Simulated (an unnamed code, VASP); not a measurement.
## Ni: VASP beside the unnamed code

```
Ni
1.0
     0.00000   -1.73158   -1.73158
     0.00000    1.73158   -1.73158
     3.46315    0.00000    0.00000
Ni
2
Direct
  0.50000 0.50000 0.41337
  0.00000 0.00000 0.08663
```

Change from the starting cell: mode 6 (303.5 1/cm) frozen in, largest displacement -0.300 Å.

Alike in both runs: task single point; functional PBEsol; k mesh 24 × 24 × 18; occupations gaussian, width 0.15 eV; collinear spin.

```csv
,VASP,unnamed code
version,VASP 6.6.1,unnamed code
potentials or method,"VASP PAW PBE potentials, release 64 (Ni)","scalar-relativistic, plane waves, PAW"
plane-wave cutoff (eV),520,420
valence electrons in the cell,20,36
```

```csv
,VASP,unnamed code,unnamed code less VASP
gap on the k mesh at the Fermi level (eV),none,none,-
rms of the force components (eV/Å),4.081,4.129,+0.0485
net moment per atom (μB),0.62,0.63,+0.008
size of the moment on the site where the two differ most (μB),0.61,0.65,+0.041
```

VASP's potentials were made for PBE, not for PBEsol. Site moments also hang on the region over which each program counts them. Atom by atom the forces differ by 0.048 eV/Å (rms over components). A gap of «none» marks a metal or a gap that the smearing closes. VASP's potentials hold 20 valence electrons a cell and the unnamed code's 36, so a difference there can come from the potentials and not from the codes.

Run times:

|  | VASP | unnamed code |
| --- | --- | --- |
| wall time | not given | 15 s |
| run on | 1 core | 2 threads |
| processor | virtual AMD Turin | AMD EPYC 9R45 (Zen 5) |
| launch command | `mpirun -np 1 vasp_std > vasp.out` | `dft run input.yaml --threads 2 --pin off --max-ram 5120MiB --backend cpu --events-out ev --progress --plain --runs-dir out` |

Each run was timed once on a shared host, so it is rough. A run may also have computed things that aren't shown. The unnamed code was a development build.
